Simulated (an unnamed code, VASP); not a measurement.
# Fe: VASP beside the unnamed code

```
Fe
1.0
     0.00000    1.82086    1.82086
     1.82086    0.00000    1.82086
     1.82086    1.82086    0.00000
Fe
1
Direct
  0.00000 0.00000 0.00000
```

Alike in both runs: task single point; functional PBE; k mesh 15 × 15 × 15; occupations fermi-dirac, width 0.05 eV; non-collinear spin, spin-orbit coupling.

|  | VASP | unnamed code |
| --- | --- | --- |
| version | VASP 6.6.1 | unnamed code |
| potentials or method | VASP PAW PBE potentials, release 64 (Fe) | plane waves (420 eV) with PAW, fully relativistic with spin-orbit coupling |
| plane-wave cutoff (eV) | 540 | 420 |
| valence electrons in the cell | 8 | 16 |

|  | VASP | unnamed code | unnamed code less VASP |
| --- | --- | --- | --- |
| net moment per atom (μB) | 2.61 | 2.61 | 0.000 |

With one functional, cell and mesh, what is left measures potentials, basis and numerics. VASP's potentials hold 8 valence electrons a cell and the unnamed code's 16, so a difference there can come from the potentials and not from the codes.

Run times:

- unnamed code: 37 s of wall time on 1 thread of an Intel Xeon Platinum 8259CL (Skylake/Cascade Lake), started by `dft run input.yaml --threads 1 --pin off --max-ram 3584MiB --backend cpu --events-out ev --progress --plain --runs-dir out`.

Each time is that of a single run on a host shared with other jobs, which can slow it. A run may also have computed things that aren't shown. The unnamed code was a development build. These times show the scale of the cost.
